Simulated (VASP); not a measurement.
Set up this calculation in VASP 6.6.1, as the native input.

```yaml
Task: single point
Functional: revPBE
Potentials_or_basis: VASP PAW PBE potentials, release 64 (Ni)
Cutoff: 520 eV
k_mesh: 16 × 16 × 9
Occupations: fermi-dirac, width 0.1 eV
Spin: no spin polarisation
Dipole_correction: no
Further_INCAR_settings: ALGO = Normal; EDIFF = 1e-06; NBANDS = 17
```

The structure of Ni lies in POSCAR:

```
Ni
1.0
    2.4660260216      0.0000000000      0.0000000000
   -1.2330130108      2.1356411811      0.0000000000
    0.0000000000      0.0000000000      4.0540295827
Ni
2
Direct
    0.3333333333      0.6666666667      0.2500000000
    0.6666666667      0.3333333333      0.7500000000
```

This cell differs from its parent crystal: volume scaled by 0.96.

These files were run (other wordings do the same):

INCAR

```
ALGO = Normal
EDIFF = 1E-6
ENCUT = 520
GGA = RE
ISIF = 2
ISMEAR = -1
LASPH = T
LCHARG = F
LREAL = F
LWAVE = F
NBANDS = 17
NELM = 60
PREC = Accurate
SIGMA = 0.1
```

KPOINTS

```
k-points
0
Gamma
  16 16 9
```

Potentials or basis: VASP PAW PBE potentials, release 64 (Ni).

Run with:

```console
$ cat potpaw_PBE.64/Ni/POTCAR > POTCAR
$ mpirun -np 1 vasp_std > vasp.out
```

Results of the run:

```
Pressure               : 8.5 GPa
Band gap on the k mesh : zero (band 10 reaches 9.70 eV, above the bottom of band 11 at 9.20 eV)
```

Caveat: the PAW data sets were made with another functional, which shifts forces and pressure a little; the run has no spin polarisation.

It took 31 s on 1 thread of AMD EPYC 9R45 (Zen 5), with other jobs on the host, peak memory 0.12 GiB.
